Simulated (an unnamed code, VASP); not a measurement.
Two plane-wave programs on TeW

```xyz
2
Lattice="3.3928 0.0000 0.0000 0.0000 3.3928 0.0000 0.0000 0.0000 4.4470" Properties=species:S:1:pos:R:3 pbc="T T T"
Te    1.6964    1.6964    2.2235
W     0.0000    0.0000    0.0000
```

Alike in both runs: task relaxation of cell and atoms; functional PBE; k mesh 6 × 6 × 4; occupations gaussian, width 0.1 eV; no spin polarisation.

|  | VASP | unnamed code |
| --- | --- | --- |
| version | VASP 6.6.1 | unnamed code |
| potentials or method | VASP PAW PBE potentials, release 64 (Te, W_sv), cutoff 500 eV | scalar-relativistic, plane waves, PAW |
| valence electrons in the cell | 20 | 30 |

```csv
,VASP,unnamed code,unnamed code less VASP
"gap on the k mesh at the Fermi level, each at its own relaxed structure (eV)",none,none,-
relaxed volume (Å³/atom),18.57,18.56,-0.005
relaxed cell length with the largest relative difference (Å),3.301,3.300,-0.0007
```

A gap of «none» marks a metal or a gap that the smearing closes. VASP's potentials hold 20 valence electrons a cell and the unnamed code's 30, so a difference there can come from the potentials and not from the codes.

Neither program's run includes spin-orbit coupling. Noted on VASP's run: the volume moved by over 15 %.

How long it took:

- unnamed code: 14 s of wall time on 1 thread of an Intel Xeon Platinum 8488C (Sapphire Rapids), started by `dft run input.yaml --threads 1 --pin off --max-ram 2560MiB --backend cpu --events-out ev --progress --plain --runs-dir out`.

Each run was timed once on a shared host, so it is rough. The unnamed code's time covers its whole relaxation, of 9 steps. The unnamed code was a development build.
